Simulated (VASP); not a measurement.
A run of VASP 6.6.1:

INCAR

```
  ALGO = Normal
  EDIFF = 1E-6
  ENCUT = 520
  GGA = PE
  ISIF = 2
  ISMEAR = 0
  LASPH = True
  LCHARG = True
  LDAU = True
  LDAUJ = 0 0
  LDAUL = 2 -1
  LDAUPRINT = 1
  LDAUTYPE = 2
  LDAUU = 4 0
  LELF = True
  LMAXMIX = 4
  LREAL = False
  LVHAR = True
  LWAVE = False
  NBANDS = 33
  NELM = 150
  PREC = Accurate
  SIGMA = 0.05
```

KPOINTS

```
k-points
0
Gamma
  6 6 6
```

POSCAR

```
TiO2
1.0
    2.7418066933     -2.7418828846     -0.0204594682
    2.7418066933      2.7418828846     -0.0204594682
   -2.7046110895      0.0000000000      4.9872511229
Ti O
2 4
Direct
    0.1250069486      0.8749930514      0.2500000000
    0.8749930514      0.1250069486      0.7500000000
    0.3210199348      0.0710432101      0.6420495915
    0.6789800652      0.9289567899      0.3579504085
    0.9289567899      0.6789800652      0.8579504085
    0.0710432101      0.3210199348      0.1420495915
```

Potentials or basis: VASP PAW PBE potentials, release 64 (Ti_sv, O).

Launch:

```sh
$ cat potpaw_PBE.64/Ti_sv/POTCAR potpaw_PBE.64/O/POTCAR > POTCAR
$ mpirun -np 1 vasp_std > vasp.out
```

Hardware: 1 thread of AMD EPYC 7R13, with other jobs on the host.

**Question.** Estimate the wall time of this run.

**Answer.** Wall time 3.2 min on 1 thread of AMD EPYC 7R13 (shared host), peak memory 0.27 GiB. Counts: scf iterations 16, k points 68.
